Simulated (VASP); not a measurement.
# PbS (I4/mmm) in VASP: notebook

PbS is run at these levels: PBE; tasks: single point.

Program: VASP 6.6.1. These are calculated values, not measurements. Logs are shortened: lines on timing, memory, paths and dates and some standing lists are left out, and cuts for length are marked.

**1. The cell of the first run**

It takes space group I4/mmm (No. 139, tetragonal). The conventional cell has a = 4.231 Å, b = 4.231 Å, c = 6.029 Å, α = 90.00°, β = 90.00°, γ = 90.00°. Within 3.9 Å of Pb (site symmetry 4/mmm) lie 6 S at 2.99 to 3.01 Å. S (site symmetry 4/mmm) has 6 Pb at 2.99 to 3.01 Å within 3.9 Å.

**2. Single point, PBE**

INCAR

```
  PREC = Accurate
  ENCUT = 500
  EDIFF = 1E-6
  ISMEAR = 0
  SIGMA = 0.1
  LREAL = False
  LASPH = True
  NELM = 120
  ALGO = Normal
  ISIF = 2
  LWAVE = False
  LCHARG = False
  GGA = PE
  NBANDS = 28
  GGA_COMPAT = False
```

KPOINTS

```
Automatic mesh
0
Gamma
  4 4 4
```

POSCAR

```
PbS
1.0
    4.2309295315      0.0000000000      0.0000000000
    0.0000000000      4.2309295315      0.0000000000
    0.0000000000      0.0000000000      6.0293007313
Pb S
2 2
Direct
    0.0000000000      0.0000000000      0.0000000000
    0.5000000000      0.5000000000      0.5000000000
    0.5000000000      0.5000000000      0.0000000000
    0.0000000000      0.0000000000      0.5000000000
```

Potentials or basis: VASP PAW PBE potentials, release 64 (Pb_d, S).

Run with:

```console
$ cat potpaw_PBE.64/Pb_d/POTCAR potpaw_PBE.64/S/POTCAR > POTCAR
$ mpirun -np 1 vasp_std > vasp.out
```

OUTCAR:

```text
PREC = Accurate
   ENCUT = 500
   EDIFF = 1E-6
   ISMEAR = 0
   LREAL = False
   LASPH = True
   NELM = 120
   ISIF = 2
   GGA = PE

 ion  position               nearest neighbor table
   1  0.000  0.000  0.000-   3 2.99   3 2.99   3 2.99   3 2.99   4 3.01   4 3.01
   2  0.500  0.500  0.500-   4 2.99   4 2.99   4 2.99   4 2.99   3 3.01   3 3.01
   3  0.500  0.500  0.000-   1 2.99   1 2.99   1 2.99   1 2.99   2 3.01   2 3.01
   4  0.000  0.000  0.500-   2 2.99   2 2.99   2 2.99   2 2.99   1 3.01   1 3.01

  LATTYP: Found a simple tetragonal cell.
 ALAT       =     4.2309295315
 C/A-ratio  =     1.4250534514

  Lattice vectors:

 A1 = (   4.2309295315,   0.0000000000,   0.0000000000)
 A2 = (   0.0000000000,   4.2309295315,   0.0000000000)
 A3 = (   0.0000000000,   0.0000000000,   6.0293007313)

Analysis of symmetry for initial positions (statically):
=====================================================================
 Subroutine PRICEL returns following result:

  LATTYP: Found a body centered tetragonal cell.
 ALAT       =     4.2309295315
 C/A-ratio  =     1.4250534514

  Lattice vectors:

 A1 = (   2.1154647658,  -2.1154647658,  -3.0146503657)
 A2 = (  -2.1154647658,   2.1154647658,  -3.0146503657)
 A3 = (   2.1154647658,   2.1154647657,   3.0146503657)

   2 primitive cells build up your supercell.

 Routine SETGRP: Setting up the symmetry group for a
 simple tetragonal supercell.

 Subroutine GETGRP returns: Found 16 space group operations
 (whereof 16 operations were pure point group operations)
 out of a pool of 16 trial point group operations.

The static configuration has the point symmetry D_4h.

Analysis of symmetry for dynamics (positions and initial velocities):
=====================================================================
 Subroutine PRICEL returns following result:

  LATTYP: Found a body centered tetragonal cell.
 ALAT       =     4.2309295315
 C/A-ratio  =     1.4250534514

  Lattice vectors:

 A1 = (   2.1154647658,  -2.1154647658,  -3.0146503657)
 A2 = (  -2.1154647658,   2.1154647658,  -3.0146503657)
 A3 = (   2.1154647658,   2.1154647657,   3.0146503657)

   2 primitive cells build up your supercell.

 Routine SETGRP: Setting up the symmetry group for a
 simple tetragonal supercell.

 Subroutine GETGRP returns: Found 16 space group operations
 (whereof 16 operations were pure point group operations)
 out of a pool of 16 trial point group operations.

The dynamic configuration has the point symmetry D_4h.

 Subroutine INISYM returns: Found 16 space group operations
 (whereof 16 operations are pure point group operations),
 and found     2 'primitive' translations

----------------------------------------------------------------------------------------

                                     Primitive cell

  volume of cell :      53.9645

  direct lattice vectors                    reciprocal lattice vectors
     2.115464766 -2.115464766 -3.014650366     0.236354681  0.000000000 -0.165856713
    -2.115464766  2.115464766 -3.014650366     0.000000000  0.236354681 -0.165856713
     2.115464766  2.115464766  3.014650366     0.236354681  0.236354681  0.000000000

  length of vectors
     4.247175435  4.247175435  4.247175435     0.288742073  0.288742073  0.334255995

  position of ions in fractional coordinates (direct lattice)
     0.000000000  0.000000000  0.000000000
     0.500000000  0.500000000  0.000000000

  ion indices of the primitive-cell ions
   primitive index   ion index
                 1           1
                 2           4

----------------------------------------------------------------------------------------

 KPOINTS: Automatic mesh

Automatic generation of k-mesh.
 Grid dimensions read from file:
 generate k-points for:    4    4    4

 Generating k-lattice:

  Cartesian coordinates                     Fractional coordinates (reciprocal lattice)
     0.059088670  0.000000000  0.000000000     0.250000000  0.000000000  0.000000000
     0.000000000  0.059088670  0.000000000     0.000000000  0.250000000  0.000000000
     0.000000000  0.000000000  0.041464178     0.000000000  0.000000000  0.250000000

  Length of vectors
     0.059088670  0.059088670  0.041464178

  Shift w.r.t. Gamma in fractional coordinates (k-lattice)
     0.000000000  0.000000000  0.000000000

 Subroutine IBZKPT returns following result:
 ===========================================

 Found     18 irreducible k-points:

 Following reciprocal coordinates:
            Coordinates               Weight
  0.000000  0.000000  0.000000      1.000000
  0.250000  0.000000  0.000000      4.000000
  0.500000  0.000000  0.000000      2.000000
  0.250000  0.250000  0.000000      4.000000
  0.500000  0.250000  0.000000      4.000000
  0.500000  0.500000  0.000000      1.000000
[... 10 lines left out ...]
  0.500000  0.250000  0.500000      4.000000
  0.500000  0.500000  0.500000      1.000000
   k-points           NKPTS =     18   k-points in BZ     NKDIM =     18   number of bands    NBANDS=     28
   number of dos      NEDOS =    301   number of ions     NIONS =      4
   total plane-waves  NPLWV =  49152
   dimension x,y,z NGX =    32 NGY =   32 NGZ =   48
   dimension x,y,z NGXF=    64 NGYF=   64 NGZF=   96
   ions per type =               2   2
   NGX,Y,Z   is equivalent  to a cutoff of  12.57, 12.57, 13.24 a.u.
   NGXF,Y,Z  is equivalent  to a cutoff of  25.15, 25.15, 26.47 a.u.
 SYSTEM =  unknown system
   PREC   = accura    normal or accurate (medium, high low for compatibility)
   ISTART =      0    job   : 0-new  1-cont  2-samecut
   ICHARG =      2    charge: 1-file 2-atom 10-const
   ISPIN  =      1    spin polarized calculation?
   LNONCOLLINEAR =      F non collinear calculations
   LSORBIT =      F    spin-orbit coupling
   LASPH  =      T    aspherical Exc in radial PAW
   ENCUT  =  500.0 eV  36.75 Ry    6.06 a.u.   7.71  7.71 10.99*2*pi/ulx,y,z
   NELM   =    120;   NELMIN=  2; NELMDL= -5     # of ELM steps
   EDIFF  = 0.1E-05   stopping-criterion for ELM
   LREAL  =      F    real-space projection
   EDIFFG = 0.1E-04   stopping-criterion for IOM
   NSW    =      0    number of steps for IOM
   IBRION =     -1    ionic relax: 0-MD 1-quasi-New 2-CG
   NFREE  =      0    steps in history (QN), initial steepest desc. (CG)
   ISIF   =      2    stress and relaxation
   ISYM   =      2    0-nonsym 1-usesym 2-fastsym
   POTIM  = 0.5000    time-step for ionic-motion
   TEBEG  =    0.0;   TEEND  =   0.0 temperature during run
   PSTRESS=    0.0 pullay stress
   NELECT =      40.0000    total number of electrons
   NUPDOWN=      -1.0000    fix difference up-down
   EMIN   =  10.00;   EMAX   =-10.00  energy-range for DOS
   EFERMI =   0.00;   METHOD = LEGACY
   ISMEAR =     0;   SIGMA  =   0.10  broadening in eV -4-tet -1-fermi 0-gaus
   EFERMI_NEDOS =   21; number of points for ismear=-14 and -15
   IALGO  =     38    algorithm
   IMIX   =      4    mixing-type and parameters
     AMIX     =   0.40;   BMIX     =  1.00
     AMIX_MAG =   1.60;   BMIX_MAG =  1.00
  volume/ion in A,a.u.               =      26.98       182.09
  Fermi-wavevector in a.u.,A,eV,Ry     =   1.175931  2.222188 18.814335  1.382815
  Thomas-Fermi vector in A             =   2.312304
   LORBIT       =      0    0 simple, 1 ext, 2 COOP (PROOUT), +10 PAW based schemes
   GGA     = PE    functional components
   LHFCALC =     F    Hartree Fock is set to
   AEXX    =    0.0000 exact exchange contribution
   IVDW    =     0    specifies the selected vdW correction
   LEPSILON=     F    determine dielectric tensor
   LRPA    =     F    only Hartree local field effects (RPA)
 non-spin polarized calculation
 Gauss-broadening in eV      SIGMA  =   0.10
  energy-cutoff  :      500.00
  volume of cell :      107.93
 maximum number of plane-waves:      2760
 NGX is ok and might be reduce to    32

 number of electron      40.0000009 magnetization

 Free energy of the ion-electron system (eV)
  ---------------------------------------------------
  ext. energy  EPLUGINS =         0.00000000
  ---------------------------------------------------
  free energy    TOTEN  =       -17.50640184 eV

  energy without entropy =      -17.50637895  energy(sigma->0) =      -17.50639040

 E-fermi :   5.5936     XC(G=0):  -9.5240

 val. band max:        5.3542145706   @ k =   0.5000   0.0000   0.5000
 cond. band min:       5.8329730678   @ k =   0.5000   0.0000   0.5000
 fundamental gap:      0.4787584971
 Fermi energy:         5.5935938344

 k-point     1 :       0.0000    0.0000    0.0000
  band No.  band energies     occupation
      1     -11.5000      2.00000
      2     -11.4076      2.00000
      3     -11.3887      2.00000
      4     -11.3887      2.00000
      5     -11.3861      2.00000
      6     -11.3736      2.00000
[... 20 lines left out ...]
     27      10.9715      0.00000
     28      12.2127      0.00000

 k-point     2 :       0.2500    0.0000    0.0000
  band No.  band energies     occupation
      1     -11.4662      2.00000
      2     -11.3880      2.00000
      3     -11.3875      2.00000
      4     -11.3848      2.00000
      5     -11.3804      2.00000
      6     -11.3774      2.00000
[... 20 lines left out ...]
     27      11.6681      0.00000
     28      12.4396      0.00000

 k-point     3 :       0.5000    0.0000    0.0000
  band No.  band energies     occupation
      1     -11.4123      2.00000
      2     -11.4123      2.00000
      3     -11.3827      2.00000
      4     -11.3827      2.00000
      5     -11.3767      2.00000
      6     -11.3767      2.00000
[... 20 lines left out ...]
     27      13.7744      0.00000
     28      13.7745      0.00000

 k-point     4 :       0.2500    0.2500    0.0000
  band No.  band energies     occupation
      1     -11.4616      2.00000
      2     -11.4178      2.00000
      3     -11.3998      2.00000
      4     -11.3746      2.00000
      5     -11.3701      2.00000
      6     -11.3682      2.00000
[... 392 lines left out ...]
     27      13.7364      0.00000
     28      13.7365      0.00000

 k-point    17 :       0.5000    0.2500    0.5000
  band No.  band energies     occupation
      1     -11.4283      2.00000
      2     -11.4283      2.00000
      3     -11.3880      2.00000
      4     -11.3880      2.00000
      5     -11.3731      2.00000
      6     -11.3731      2.00000
[... 20 lines left out ...]
     27      13.3658      0.00000
     28      13.3658      0.00000

 k-point    18 :       0.5000    0.5000    0.5000
  band No.  band energies     occupation
      1     -11.4629      2.00000
      2     -11.4629      2.00000
      3     -11.3747      2.00000
      4     -11.3747      2.00000
      5     -11.3747      2.00000
      6     -11.3747      2.00000
[... 20 lines left out ...]
     27      13.4670      0.00000
     28      13.4670      0.00000

------------------------ aborting loop because EDIFF is reached ----------------------------------------

  FORCE on cell =-STRESS in cart. coord.  units (eV):
  Direction    XX          YY          ZZ          XY          YZ          ZX
  --------------------------------------------------------------------------------------
  -------------------------------------------------------------------------------------
  Total        0.4351632      0.4351632     -0.1988140      0.0000000      0.0000000      0.0000000
  in kB        6.4598772      6.4598772     -2.9513388      0.0000000      0.0000000      0.0000000
  external PRESSURE =       3.3228052 kB  Pullay stress =       0.0000000 kB

 VOLUME and BASIS-vectors are now :
 -----------------------------------------------------------------------------
  energy-cutoff  :      500.00
  volume of cell :      107.93
      direct lattice vectors                 reciprocal lattice vectors
     4.230929532  0.000000000  0.000000000     0.236354681  0.000000000  0.000000000
     0.000000000  4.230929532  0.000000000     0.000000000  0.236354681  0.000000000
     0.000000000  0.000000000  6.029300731     0.000000000  0.000000000  0.165856713

 POSITION                                       TOTAL-FORCE (eV/Angst)
 -----------------------------------------------------------------------------------
      0.00000      0.00000      0.00000         0.000000      0.000000      0.000000
      2.11546      2.11546      3.01465         0.000000     -0.000000      0.000000
      2.11546      2.11546      0.00000        -0.000000     -0.000000     -0.000000
      0.00000      0.00000      3.01465         0.000000      0.000000     -0.000000
 -----------------------------------------------------------------------------------
    total drift:                                0.000000      0.000000     -0.000000

  FREE ENERGIE OF THE ION-ELECTRON SYSTEM (eV)
  ---------------------------------------------------
  free  energy   TOTEN  =       -17.5064018422 eV

  energy  without entropy=      -17.5063789482  energy(sigma->0) =      -17.50639040
```

Run time: 64 s. Hardware: 1 thread of Intel Xeon 8259CL, shared host; peak memory 0.23 GiB.

Results:

- Free energy: -17.5064 eV
- Pressure: 0.3 GPa
- Band gap on the k mesh: 0.48 eV

Caveat: spin-orbit coupling is left out, which moves the levels of the heavy elements. A k mesh can miss the band edges.

**3. Single point, PBE**

This run uses another cell than the first one, of 26.93 Å³/atom.

INCAR

```
PREC = Accurate
ENCUT = 500
EDIFF = 1E-6
ISMEAR = 0
SIGMA = 0.02
LREAL = False
LASPH = True
NELM = 120
ALGO = Normal
ISIF = 2
LWAVE = False
LCHARG = False
GGA = PE
NBANDS = 28
GGA_COMPAT = False
```

KPOINTS

```
regular mesh
0
Gamma
  8 8 6
```

Changes to POSCAR since step 2:

```diff
@@ -4,3 +4,3 @@
     0.0000000000      4.2309295315      0.0000000000
-    0.0000000000      0.0000000000      6.0293007313
+    0.0000000000      0.0000000000      6.0169216365
 Pb S
```

Potentials or basis: VASP PAW PBE potentials, release 64 (Pb_d, S).

Run with:

```console
$ cat potpaw_PBE.64/Pb_d/POTCAR potpaw_PBE.64/S/POTCAR > POTCAR
$ mpirun -np 1 vasp_std > vasp.out
```

It took 2.7 min on 1 thread of Intel Xeon 8259CL, shared host; peak memory 0.3 GiB.

The run converged. Its results:

```yaml
Free_energy: -17.5372 eV
Pressure: 0.3 GPa
Band_gap_on_the_k_mesh: 0.47 eV
```

Stress tensor (GPa, compression positive):
```
 0.52  0.00  0.00
 0.00  0.52  0.00
 0.00  0.00 -0.07
```

Levels at points of the mesh, in eV from the valence-band top:
| k point | band 17 | band 18 | band 19 | band 20 | band 21 | band 22 | band 23 | band 24 |
| --- | --- | --- | --- | --- | --- | --- | --- | --- |
| (0.00, 0.00, 0.00) | -3.20 | -2.00 | -2.00 | -1.96 | 4.05 | 5.07 | 5.19 | 5.19 |
| (0.50, 0.00, 0.00) | -1.72 | -1.72 | -0.71 | -0.71 | 1.49 | 1.49 | 2.51 | 2.51 |
| (0.50, 0.50, 0.00) | -3.24 | -3.24 | -3.18 | -3.18 | 4.03 | 4.03 | 5.52 | 5.52 |
| (0.00, 0.00, 0.50) | -2.63 | -2.63 | -1.63 | -1.63 | 2.45 | 2.45 | 4.91 | 4.91 |
| (0.50, 0.00, 0.50) | -1.61 | -1.61 | 0.00 | 0.00 | 0.47 | 0.47 | 2.04 | 2.04 |
| (0.50, 0.50, 0.50) | -4.17 | -4.17 | -0.96 | -0.96 | 2.22 | 2.22 | 4.71 | 4.71 |

Caveat: spin-orbit coupling is left out, which moves the levels of the heavy elements. A k mesh can miss the band edges.
